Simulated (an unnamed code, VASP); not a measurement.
# Two plane-wave programs on SnSe

```
Sn Se
1.0
     4.61623    0.00000    0.00000
     0.00000    4.61623    0.00000
     0.00000    0.00000    9.47149
Sn Se
2 2
Direct
  0.50000 0.00000 0.37223
  0.00000 0.50000 0.62777
  0.50000 0.00000 0.61604
  0.00000 0.50000 0.38396
```

Alike in both runs: task single point; functional r2SCAN; k mesh 8 × 8 × 4; occupations gaussian, width 0.05 eV; no spin polarisation.

```csv
,VASP,unnamed code
version,VASP 6.6.1,unnamed code
potentials or method,"VASP PAW PBE potentials, release 64 (Sn_d, Se)","scalar-relativistic, plane waves, PAW"
plane-wave cutoff (eV),520,500
valence electrons in the cell,40,60
```

```csv
,VASP,unnamed code,unnamed code less VASP
gap on the k mesh at the Fermi level (eV),1.86,1.87,+0.016
least direct gap on the mesh (eV),1.92,1.93,+0.008
rms of the force components (eV/Å),2.284,2.269,-0.0148
```

VASP's potentials were made for PBE, not for r2SCAN. Atom by atom the forces differ by 0.015 eV/Å (rms over components). VASP's potentials hold 40 valence electrons a cell and the unnamed code's 60, so a difference there can come from the potentials and not from the codes.

Cost of the runs:

- unnamed code: 19 s of wall time on 1 thread of an Intel Xeon 6975P-C (Granite Rapids), started by `dft run input.yaml --threads 1 --pin off --max-ram 2560MiB --backend cpu --events-out ev --progress --plain --runs-dir out`.

Each run was timed once on a shared host, so it is rough. A time includes anything else that the run computed. The unnamed code was a development build.
